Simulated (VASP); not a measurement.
# Ag in VASP: single point with PBE+D3(BJ)

Aim: the single point of Ag with PBE+D3(BJ).

All numbers are computed with VASP 6.6.1; they aren't measurements. Logs are shortened: lines on timing, memory, paths and dates and some standing lists are left out, and cuts for length are marked.

## Step 1: The cell of the first run

The cell holds a slab with vacuum, 4 atoms: a = 2.920 Å, b = 2.920 Å, c = 29.798 Å, α = 90.00°, β = 90.00°, γ = 120.00°.

## Step 2: Single point, PBE+D3(BJ)

Input file INCAR:

```
PREC     = Accurate       # precision mode
ENCUT    = 400            # plane-wave cutoff, eV
EDIFF    = 1E-6           # SCF threshold, eV
ISMEAR   = 1              # smearing method
SIGMA    = 0.1            # smearing width, eV
LREAL    = False          # projectors in reciprocal space
LASPH    = True           # aspherical terms in the spheres
NELM     = 120            # most SCF steps
ALGO     = Normal         # electronic algorithm
ISIF     = 2              # what is computed and relaxed
LWAVE    = False          # write WAVECAR
LCHARG   = True           # write CHGCAR
LDIPOL   = True         
IDIPOL   = 3            
DIPOL    = 0.5 0.5 0.665
GGA      = PE             # functional
IVDW     = 12             # dispersion correction
LELF     = True           # ELF
LVHAR    = True         
LVACPOTAV= True         
NBANDS   = 30             # bands
GGA_COMPAT= False        
NELMDL   = -8
```

Input file KPOINTS:

```
Automatic mesh
0
Gamma
  15 15 1
```

Input file POSCAR:

```
Ag
1.0
    1.4602435423      2.5292160068      0.0000000000
   -2.9204870847      0.0000000000      0.0000000000
    0.0000000000      0.0000000000     29.7978018962
Ag
4
Direct
    0.6666666667      0.3333333333      0.5446999170
    0.3333333333      0.6666666667      0.6243295225
    0.0000000000      1.0000000000      0.7049136724
    0.6666666667      0.3333333333      0.7850494052
```

Potentials or basis: VASP PAW PBE potentials, release 64 (Ag).

Command:

```sh
cat potpaw_PBE.64/Ag/POTCAR > POTCAR
mpirun -np 1 vasp_std > vasp.out
```

OUTCAR:

```text
PREC = Accurate
   ENCUT = 400
   EDIFF = 1E-6
   ISMEAR = 1
   LREAL = False
   LASPH = True
   NELM = 120
   ISIF = 2
   GGA = PE
   IVDW = 12
   NELMDL = -8
 IVDW          = 12

 ion  position               nearest neighbor table
   1  0.667  0.333  0.545-   2 2.91   2 2.91   2 2.91
   2  0.333  0.667  0.624-   1 2.91   1 2.91   1 2.91   3 2.93   3 2.93   3 2.93
   3  0.000  0.000  0.705-   4 2.92   4 2.92   4 2.92   2 2.93   2 2.93   2 2.93
   4  0.667  0.333  0.785-   3 2.92   3 2.92   3 2.92

  LATTYP: Found a hexagonal cell.
 ALAT       =     2.9204870847
 C/A-ratio  =    10.2030247120

  Lattice vectors:

 A1 = (   1.4602435423,   2.5292160068,   0.0000000000)
 A2 = (  -2.9204870847,   0.0000000000,   0.0000000000)
 A3 = (   0.0000000000,   0.0000000000,  29.7978018962)

Analysis of symmetry for initial positions (statically):
=====================================================================
 Subroutine PRICEL returns:
 Original cell was already a primitive cell.

 Routine SETGRP: Setting up the symmetry group for a
 hexagonal supercell.

 Subroutine GETGRP returns: Found  6 space group operations
 (whereof  6 operations were pure point group operations)
 out of a pool of 24 trial point group operations.

The static configuration has the point symmetry C_3v.

Analysis of symmetry for dynamics (positions and initial velocities):
=====================================================================
 Subroutine PRICEL returns:
 Original cell was already a primitive cell.

 Routine SETGRP: Setting up the symmetry group for a
 hexagonal supercell.

 Subroutine GETGRP returns: Found  6 space group operations
 (whereof  6 operations were pure point group operations)
 out of a pool of 24 trial point group operations.

The dynamic configuration has the point symmetry C_3v.

 Subroutine INISYM returns: Found  6 space group operations
 (whereof  6 operations are pure point group operations),
 and found     1 'primitive' translations

----------------------------------------------------------------------------------------

                                     Primitive cell

  volume of cell :     220.1027

  direct lattice vectors                    reciprocal lattice vectors
     1.460243542  2.529216007  0.000000000     0.000000000  0.395379437  0.000000000
    -2.920487085  0.000000000  0.000000000    -0.342408636  0.197689718  0.000000000
     0.000000000  0.000000000 29.797801896     0.000000000  0.000000000  0.033559522

  length of vectors
     2.920487085  2.920487085 29.797801896     0.395379437  0.395379437  0.033559522

[... 91 lines left out ...]
   ISYM   =      2    0-nonsym 1-usesym 2-fastsym
   POTIM  = 0.5000    time-step for ionic-motion
   TEBEG  =    0.0;   TEEND  =   0.0 temperature during run
   PSTRESS=    0.0 pullay stress
   NELECT =      44.0000    total number of electrons
   NUPDOWN=      -1.0000    fix difference up-down
   EMIN   =  10.00;   EMAX   =-10.00  energy-range for DOS
   EFERMI =   0.00;   METHOD = LEGACY
   ISMEAR =     1;   SIGMA  =   0.10  broadening in eV -4-tet -1-fermi 0-gaus
   EFERMI_NEDOS =   21; number of points for ismear=-14 and -15
   IALGO  =     38    algorithm
   IMIX   =      4    mixing-type and parameters
     AMIX     =   0.40;   BMIX     =  1.00
     AMIX_MAG =   1.60;   BMIX_MAG =  1.00
  volume/ion in A,a.u.               =      55.03       371.33
  Fermi-wavevector in a.u.,A,eV,Ry     =   0.957232  1.808906 12.466926  0.916293
  Thomas-Fermi vector in A             =   2.086232
   LORBIT       =      0    0 simple, 1 ext, 2 COOP (PROOUT), +10 PAW based schemes
   GGA     = PE    functional components
   LHFCALC =     F    Hartree Fock is set to
   AEXX    =    0.0000 exact exchange contribution
   IVDW    =    12    specifies the selected vdW correction
   LEPSILON=     F    determine dielectric tensor
   LRPA    =     F    only Hartree local field effects (RPA)
 non-spin polarized calculation
 Methfessel and Paxton  Order N= 1 SIGMA  =   0.10
  energy-cutoff  :      400.00
  volume of cell :      220.10
 maximum number of plane-waves:      4033
 NGX is ok and might be reduce to    20

 dipolmoment           0.000000      0.000000     -0.006469 electrons x Angstroem

 number of electron      44.0000012 magnetization

 dipolmoment           0.000000      0.000000      0.000281 electrons x Angstroem

 Free energy of the ion-electron system (eV)
  ---------------------------------------------------
  ext. energy  EPLUGINS =         0.00000000
  ---------------------------------------------------
  free energy    TOTEN  =       -10.17860628 eV

  energy without entropy =      -10.17532521  energy(sigma->0) =      -10.17751259

 E-fermi :  -0.4138     XC(G=0):  -4.4267

 val. band max:       -0.4206521847   @ k =   0.1333   0.0667   0.0000
 cond. band min:      -0.4022910000   @ k =   0.2000   0.2000   0.0000
 fundamental gap:      0.0183611847
 Fermi energy:        -0.4138304616

 k-point     1 :       0.0000    0.0000    0.0000
  band No.  band energies     occupation
      1      -7.6698      2.00000
      2      -6.8118      2.00000
      3      -6.5111      2.00000
      4      -6.3565      2.00000
      5      -5.2069      2.00000
      6      -5.1721      2.00000
[... 781 lines left out ...]
     29       6.6089      0.00000
     30       7.5295      0.00000

 [... further k-points ...]

------------------------ aborting loop because EDIFF is reached ----------------------------------------

 Edisp (eV)   -1.73670

 E8    (eV) :    -0.7851

  FORCE on cell =-STRESS in cart. coord.  units (eV):
  Direction    XX          YY          ZZ          XY          YZ          ZX
  --------------------------------------------------------------------------------------
  -------------------------------------------------------------------------------------
  Total      -2.53856    -2.53856    -1.41872     0.00000     0.00000     0.00000
  in kB     -18.47876   -18.47876   -10.32721     0.00000     0.00000     0.00000
  external pressure =      -15.76 kB  Pullay stress =        0.00 kB

 VOLUME and BASIS-vectors are now :
 -----------------------------------------------------------------------------
  energy-cutoff  :      400.00
  volume of cell :      220.10
      direct lattice vectors                 reciprocal lattice vectors
     1.460243542  2.529216007  0.000000000     0.000000000  0.395379437  0.000000000
    -2.920487085  0.000000000  0.000000000    -0.342408636  0.197689718  0.000000000
     0.000000000  0.000000000 29.797801896     0.000000000  0.000000000  0.033559522

 POSITION                                       TOTAL-FORCE (eV/Angst)
 -----------------------------------------------------------------------------------
      0.00000      1.68614     16.23086         0.000000     -0.000000      0.127049
     -1.46024      0.84307     18.60365        -0.000000     -0.000000      0.088863
      0.00000      0.00000     21.00488        -0.000000      0.000000     -0.047259
      0.00000      1.68614     23.39275         0.000000      0.000000     -0.168653
 -----------------------------------------------------------------------------------
    total drift:                                0.000000      0.000000     -0.001289

  FREE ENERGIE OF THE ION-ELECTRON SYSTEM (eV)
  ---------------------------------------------------
  free  energy   TOTEN  =       -11.9153091813 eV

  energy  without entropy=      -11.9120281086  energy(sigma->0) =      -11.91421549

 vacuum level on the upper side and lower side of the slab         4.028         4.021
```

OSZICAR:

```text
N       E                     dE             d eps       ncg     rms          rms(c)
DAV:   1     0.233696565802E+03    0.23370E+03   -0.17174E+04  1652   0.998E+02
DAV:   2    -0.413791771783E+01   -0.23783E+03   -0.22558E+03  1886   0.239E+02
DAV:   3    -0.109522584159E+02   -0.68143E+01   -0.67351E+01  1830   0.430E+01
[... 17 lines left out ...]
DAV:  21    -0.101785865752E+02   -0.16108E-04   -0.49168E-07  1316   0.248E-03    0.588E-04
DAV:  22    -0.101785991023E+02   -0.12527E-04   -0.28037E-07  1278   0.228E-03    0.452E-04
DAV:  23    -0.101786034903E+02   -0.43880E-05   -0.10923E-07  1280   0.154E-03    0.193E-04
DAV:  24    -0.101786055485E+02   -0.20583E-05   -0.27861E-08  1116   0.847E-04    0.771E-05
DAV:  25    -0.101786062794E+02   -0.73083E-06   -0.11886E-08  1068   0.324E-04
   1 F= -.11915309E+02 E0= -.11914215E+02  d E =-.328107E-02
```

stdout:

```text
POSCAR found type information on POSCAR Ag
 POSCAR found :  1 types and       4 ions
 scaLAPACK will be used
 LDA part: xc-table for (Slater+PW92), standard interpolation
 POSCAR, INCAR and KPOINTS ok, starting setup
 FFT: planning ... GRIDC
 FFT: planning ... GRID_SOFT
 FFT: planning ... GRID
 WAVECAR not read
 entering main loop
 -----------------------------------------------------------------------------
|                                                                             |
|           W    W    AA    RRRRR   N    N  II  N    N   GGGG   !!!           |
|           W    W   A  A   R    R  NN   N  II  NN   N  G    G  !!!           |
|           W    W  A    A  R    R  N N  N  II  N N  N  G       !!!           |
|           W WW W  AAAAAA  RRRRR   N  N N  II  N  N N  G  GGG   !            |
|           WW  WW  A    A  R   R   N   NN  II  N   NN  G    G                |
|           W    W  A    A  R    R  N    N  II  N    N   GGGG   !!!           |
|                                                                             |
|     Did not find any points to average over, which means that no vacuum     |
|     field-free region was found. Please increase the size of  your cell     |
|     in the dimension of the dipole correction to obtain accurate            |
|     workfunction values.                                                    |
|                                                                             |
 -----------------------------------------------------------------------------
```

It took 2.5 min on 1 thread of AMD EPYC 7R43 (Zen 3), shared host; peak memory 0.26 GiB.

What came out:

```yaml
Free_energy: -11.9153 eV
Largest_force: 0.169 eV/Å
Band_gap_on_the_k_mesh: zero (bands 22 and 23 overlap by 6.47 eV)
Dispersion_energy_per_atom: -0.434 eV
```

Forces on the atoms (eV/Å):
```
Ag   0.000  0.000  0.127
Ag   0.000  0.000  0.089
Ag   0.000  0.000 -0.047
Ag   0.000  0.000 -0.169
```
